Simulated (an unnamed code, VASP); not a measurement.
Two plane-wave programs on Mg2Ga2O3

```
Mg Ga O
1.0
     3.14995    0.00000    0.00000
    -1.57498    2.72794    0.00000
     0.00000    0.00000   10.08292
Mg Ga O
2 2 3
Cartesian
  1.5750 0.9093 3.8216
  0.0000 1.8186 6.2613
  0.0000 1.8186 0.9405
  1.5750 0.9093 9.1424
  0.0000 1.8186 2.7522
  1.5750 0.9093 7.3307
  0.0000 0.0000 5.0415
```

Change from the starting cell: the structure that the rattled cell fell into.

Alike in both runs: functional PBE; k mesh 12 × 12 × 4; occupations gaussian, width 0.1 eV; no spin polarisation.

The unnamed code relaxed the structure, and its values are those at the end. VASP's run is a single point on that final structure, the one shown.

```csv
,VASP,unnamed code
version,VASP 6.6.1,unnamed code
potentials or method,"VASP PAW PBE potentials, release 64 (Mg, Ga_d, O)","scalar-relativistic, plane waves, PAW"
plane-wave cutoff (eV),520,420
valence electrons in the cell,48,64
```

```tsv
	VASP	unnamed code	unnamed code less VASP
gap on the k mesh at the Fermi level (eV)	none	none	-
pressure (GPa)	-0.3	0.0	+0.26
rms of the force components (eV/Å)	0.021	0.001	-0.0197
```

A gap of «none» marks a metal or a gap that the smearing closes. VASP's potentials hold 48 valence electrons a cell and the unnamed code's 64, so a difference there can come from the potentials and not from the codes.

Time and hardware:

- unnamed code: 67 s of wall time on 1 thread of an Intel Xeon 6975P-C (Granite Rapids), started by `dft run input.yaml --threads 1 --pin off --max-ram 2560MiB --backend cpu --events-out ev --progress --plain --runs-dir out`.

Each run was timed once on a shared host, so it is rough. The unnamed code's time covers its whole relaxation, of 10 steps. The unnamed code was a development build. These times show the scale of the cost.
